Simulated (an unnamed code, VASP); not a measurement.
**Two plane-wave programs on WSe2**

```
CELL_PARAMETERS angstrom
3.28316 0.00000 0.00000
-1.64158 2.84330 0.00000
0.00000 0.00000 24.22000
ATOMIC_POSITIONS crystal
Se 0.66667 0.33333 0.31532
Se 0.66667 0.33333 0.45171
W 0.33333 0.66667 0.38357
```

Alike in both runs: task single point; functional LDA; k mesh 12 × 12 × 1; occupations gaussian, width 0.04 eV; no spin polarisation.

|  | VASP | unnamed code |
| --- | --- | --- |
| version | VASP 6.6.1 | unnamed code |
| potentials or method | VASP PAW LDA potentials, release 64 (Se, W_sv), cutoff 400 eV | scalar-relativistic, plane waves, PAW |
| valence electrons in the cell | 26 | 46 |

```tsv
	VASP	unnamed code	unnamed code less VASP
gap on the k mesh at the Fermi level (eV)	1.60	1.60	-0.003
least direct gap on the mesh (eV)	1.60	1.60	-0.003
rms of the force components (eV/Å)	0.046	0.017	-0.0286
```

The unnamed code warns that its potentials were made for another functional, while VASP's fit it. LDA's correlation is that of Perdew and Zunger in VASP and of Perdew and Wang (1992) in the unnamed code. VASP's potentials hold 26 valence electrons a cell and the unnamed code's 46, so a difference there can come from the potentials and not from the codes. The unnamed code's warnings: xc potential rough in thin density.

Neither program's run includes spin-orbit coupling.

Run times:

- unnamed code: 10 s of wall time on 2 threads of an Intel Xeon Platinum 8259CL (Skylake/Cascade Lake), started by `dft run input.yaml --threads 2 --pin off --max-ram 5120MiB --backend cpu --events-out ev --progress --plain --runs-dir out`.

Each time is that of a single run on a host shared with other jobs, which can slow it. A time includes anything else that the run computed. The unnamed code was a development build. These times show the scale of the cost.
